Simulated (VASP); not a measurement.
Runs of VASP 6.6.1 on ZrC. The structure is that of space group Fm-3m (No. 225), or close to it. The cells are those of the table. 

| task | cell | k mesh | smearing | gap on the mesh (eV) | pressure (GPa) | relaxed volume (Å³/atom) |
| --- | --- | --- | --- | --- | --- | --- |
| relaxation of cell and atoms | relaxed from a = 3.283 Å, angles 60.0°, 2 atoms | 12 × 12 × 12 | fermi-dirac 0.15 eV | none | 0.0 | 12.53 |
| single point | a = 3.324 Å, angles 60.0°, 2 atoms | 6 × 6 × 6 | gaussian 0.1 eV | none | (a) | - |
| single point | a = 3.283 Å, angles 60.0°, 2 atoms | 12 × 12 × 12 | gaussian 0.1 eV | none | 0.4 | - |
| relaxation of cell and atoms | relaxed from a = 3.282 Å, angles 60.0°, 2 atoms | 12 × 12 × 12 | gaussian 0.1 eV | none | 0.0 | 12.53 |

Alike in all rows: level LDA; potentials or basis VASP PAW LDA potentials, release 64 (Zr_sv, C); no spin polarisation; cutoff (eV) 600.

Q: Fill in the values left out.

A: (a) -8.1.

Caveats: some runs use coarse meshes.

A k mesh can miss the band edges, and the runs leave out spin-orbit coupling on Zr.

A gap of «none» marks levels without a gap at the run's occupations.

Wall-clock times with 2 atoms in the input: LDA single point (2 runs), 9.2 to 26 s each; LDA cell relaxation (2 runs), 25 to 75 s each. They ran on one MPI rank of Intel Xeon 8481C. Launch command: `mpirun -np 1 vasp_std > vasp.out`. This isn't a like-for-like benchmark. The hosts were shared with other jobs.
